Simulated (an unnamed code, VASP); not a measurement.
## Two plane-wave programs on Ga4SeS

```
CELL_PARAMETERS angstrom
4.84678 0.00000 0.00000
0.00000 4.84678 0.00000
0.00000 0.00000 6.70793
ATOMIC_POSITIONS crystal
Ga 0.00000 0.50000 0.23489
Ga 0.50000 0.00000 0.23489
Ga 0.00000 0.50000 0.76511
Ga 0.50000 0.00000 0.76511
Se 0.00000 0.00000 0.50000
S 0.50000 0.50000 0.00000
```

Alike in both runs: functional PBE; k mesh 4 × 4 × 4; occupations gaussian, width 0.1 eV; no spin polarisation.

The unnamed code relaxed the structure, and its values are those at the end. VASP's run is a single point on that final structure, the one shown.

```csv
,VASP,unnamed code
version,VASP 6.6.1,unnamed code
potentials or method,"VASP PAW PBE potentials, release 64 (Ga_d, Se, S)","scalar-relativistic, plane waves, PAW"
plane-wave cutoff (eV),520,420
valence electrons in the cell,64,74
```

|  | VASP | unnamed code | unnamed code less VASP |
| --- | --- | --- | --- |
| gap on the k mesh at the Fermi level (eV) | none | none | - |
| pressure (GPa) | 0.1 | 0.1 | -0.02 |

A gap of «none» marks a metal or a gap that the smearing closes. VASP's potentials hold 64 valence electrons a cell and the unnamed code's 74, so a difference there can come from the potentials and not from the codes.

Time and hardware:

|  | unnamed code | VASP |
| --- | --- | --- |
| wall time | 9.7 s | not given |
| run on | 1 thread | 1 core |
| processor | AMD EPYC 9R45 (Zen 5) | Intel Xeon 6975P-C (Granite Rapids) |
| launch command | `dft run input.yaml --threads 1 --pin off --max-ram 2560MiB --backend cpu --events-out ev --progress --plain --runs-dir out` | `mpirun -np 1 vasp_std > vasp.out` |

Each run was timed once on a host shared with other jobs, which can slow it. The unnamed code's time covers its whole relaxation, of 4 steps. The unnamed code was a development build.
